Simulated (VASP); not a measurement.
Ca: single point with HSE06

The system is Ca.

```xyz
1
Lattice="0.0000 2.7265 2.7265 2.7265 0.0000 2.7265 2.7265 2.7265 0.0000" Properties=species:S:1:pos:R:3 pbc="T T T"
Ca    0.0000    0.0000    0.0000
```

| Item | Value |
| --- | --- |
| Program | VASP 6.6.1 |
| Task | single point |
| Functional | HSE06 |
| Potentials or basis | VASP PAW PBE potentials, release 64 (Ca_sv) |
| Cutoff | 520 eV |
| k mesh | 10 × 10 × 10 |
| Occupations | fermi-dirac, width 0.05 eV |
| Spin | no spin polarisation |
| Dipole correction | no |
| Grid for exact exchange (PRECFOCK) | Normal |
| Further INCAR settings | ALGO = Normal; EDIFF = 1e-06; NBANDS = 11 |
| Share of exact exchange | 0.25 |
| Screening parameter | 0.2079 1/Å |

```yaml
Pressure: 1.5 GPa
Band_gap_on_the_k_mesh: zero (bands 5 and 6 overlap by 0.58 eV)
```

Levels at points of the mesh, in eV from the Fermi level:
| k point | band 1 | band 2 | band 3 | band 4 | band 5 | band 6 | band 7 | band 8 | band 9 | band 10 |
| --- | --- | --- | --- | --- | --- | --- | --- | --- | --- | --- |
| (0.00, 0.00, 0.00) | -45.65 | -25.06 | -25.06 | -25.06 | -5.00 | 3.23 | 3.23 | 3.23 | 4.51 | 4.51 |
| (0.50, 0.00, 0.00) | -45.63 | -25.23 | -25.08 | -25.08 | -1.05 | -0.42 | 3.05 | 3.05 | 5.34 | 5.34 |
| (0.50, 0.50, 0.00) | -45.62 | -25.22 | -25.12 | -25.12 | -0.51 | 1.02 | 1.09 | 5.33 | 5.58 | 5.58 |

Wall time 36 min on 4 MPI ranks on Intel(R) Xeon(R) Platinum 8488C (Sapphire Rapids), with other jobs on the host, peak memory 0.33 GiB a rank.

Caveat: the PAW data sets were made with another functional, which shifts forces and pressure a little.
